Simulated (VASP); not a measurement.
Wanted: the native input for a VASP 6.6.1 run.

| Item | Value |
| --- | --- |
| Task | single point |
| Functional | PBE |
| Dispersion | D3(BJ) |
| Potentials or basis | VASP PAW PBE potentials, release 64 (Ca_sv, H, O) |
| Cutoff | 520 eV |
| k mesh | 9 × 9 × 6 |
| Occupations | gaussian, width 0.02 eV |
| Spin | no spin polarisation |
| Dipole correction | no |
| k mesh for the DOS | 14 × 14 × 9 |
| Occupations for the DOS | tetrahedron |
| Further INCAR settings | ALGO = Fast; EDIFF = 1e-06; NBANDS = 20 |

The system is CaH2O2.

```
Ca H O
1.0
     3.58614    0.00000    0.00000
    -1.79307    3.10569    0.00000
     0.00000    0.00000    4.77822
Ca H O
1 2 2
Direct
  0.00000 0.00000 0.00000
  0.33333 0.66667 0.55729
  0.66667 0.33333 0.44271
  0.33333 0.66667 0.76047
  0.66667 0.33333 0.23953
```

These files were run (other wordings do the same):

POSCAR

```
CaH2O2
1.0
    3.5861405520      0.0000000000      0.0000000000
   -1.7930702760      3.1056888196      0.0000000000
    0.0000000000      0.0000000000      4.7782222287
Ca H O
1 2 2
Direct
    0.0000000000      0.0000000000      0.0000000000
    0.3333333333      0.6666666667      0.5572948015
    0.6666666667      0.3333333333      0.4427051985
    0.3333333333      0.6666666667      0.7604656085
    0.6666666667      0.3333333333      0.2395343915
```

INCAR.step1

```
  PREC = Accurate
  ENCUT = 520
  EDIFF = 1E-6
  ISMEAR = 0
  SIGMA = 0.02
  LREAL = F
  LASPH = T
  NELM = 100
  ALGO = Fast
  ISIF = 2
  LWAVE = F
  LCHARG = T
  GGA = PE
  IVDW = 12
  NBANDS = 20
```

KPOINTS.step1

```
Automatic mesh
0
Gamma
  9 9 6
```

INCAR.step2

```
  PREC = Accurate
  ENCUT = 520
  EDIFF = 1E-6
  ISMEAR = -5
  SIGMA = 0.02
  LREAL = F
  LASPH = T
  NELM = 100
  ALGO = Fast
  ISIF = 2
  LWAVE = F
  LCHARG = F
  GGA = PE
  IVDW = 12
  LORBIT = 10
  NBANDS = 20
  NEDOS = 2001
  ICHARG = 11
```

KPOINTS.step2

```
Automatic mesh
0
Gamma
  14 14 9
```

Potentials or basis: VASP PAW PBE potentials, release 64 (Ca_sv, H, O).

Run with:

```bash
$ cat potpaw_PBE.64/Ca_sv/POTCAR potpaw_PBE.64/H/POTCAR potpaw_PBE.64/O/POTCAR > POTCAR
$ cp INCAR.step1 INCAR
$ cp KPOINTS.step1 KPOINTS
$ mpirun -np 1 vasp_std > vasp.out
$ cp INCAR.step2 INCAR
$ cp KPOINTS.step2 KPOINTS
$ mpirun -np 1 vasp_std > vasp.out
```

Results of the run:

```yaml
Valence_electrons_inside_the_program's_atomic_spheres: Ca 8.16; H 0.75; O 5.13
Dispersion_energy_per_atom: -0.121 eV
```

Wall time 2.6 min on 1 thread of Intel(R) Xeon(R) 6975P-C (Granite Rapids), with other jobs on the host, peak memory 0.32 GiB.
